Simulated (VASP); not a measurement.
Si3Sn:

```xyz
4
Lattice="0.0000 3.4259 3.4259 3.4259 0.0000 3.4259 3.4259 3.4259 0.0000" Properties=species:S:1:pos:R:3 pbc="T T T"
Si    3.4259    3.4259    3.4259
Si    1.7129    1.7129    1.7129
Si    5.1388    5.1388    5.1388
Sn    0.0000    0.0000    0.0000
```

- Program: VASP 6.6.1
- Task: relaxation of cell and atoms
- Functional: r2SCAN
- Potentials or basis: VASP PAW PBE potentials, release 64 (Si, Sn_d)
- Cutoff: 550 eV
- k mesh: 4 × 4 × 4
- Occupations: gaussian, width 0.1 eV
- Spin: no spin polarisation

At the start: pressure -6.7 GPa; volume 20.10 Å³/atom.

Problem. How do energy, volume and symmetry change on relaxing?

Solution. Over 3 steps the energy falls by 46.1 meV/atom and the volume is 18.01 Å³/atom (-10.4 %); space group Fm-3m (No. 225, to 0.05 Å).

Step by step:
```tsv
step	energy change (eV)	largest force (eV/Å)	pressure (GPa)	volume (Å³)
1	0.0000	0.0000	-6.67	80.42
2	-0.1819	0.0000	1.01	71.06
3	-0.1845	0.0000	-0.16	72.05
```

Final structure:
```
Si Sn
1.0
     0.00000    3.30275    3.30275
     3.30275    0.00000    3.30275
     3.30275    3.30275    0.00000
Si Sn
3 1
Cartesian
  3.3028 3.3028 3.3028
  1.6514 1.6514 1.6514
  4.9541 4.9541 4.9541
  0.0000 0.0000 0.0000
```

Caveat: the k points lie up to 0.41 Å⁻¹ apart in the final cell; the PAW data sets were made with another functional, which shifts forces and pressure a little.

Run time: the r2SCAN cell relaxation behind this (4 atoms in its input) took 3.6 min of wall time on one MPI rank of AMD EPYC 9R45 (Zen 5). Launch command: `mpirun -np 1 vasp_std > vasp.out`. The host was shared with other jobs.
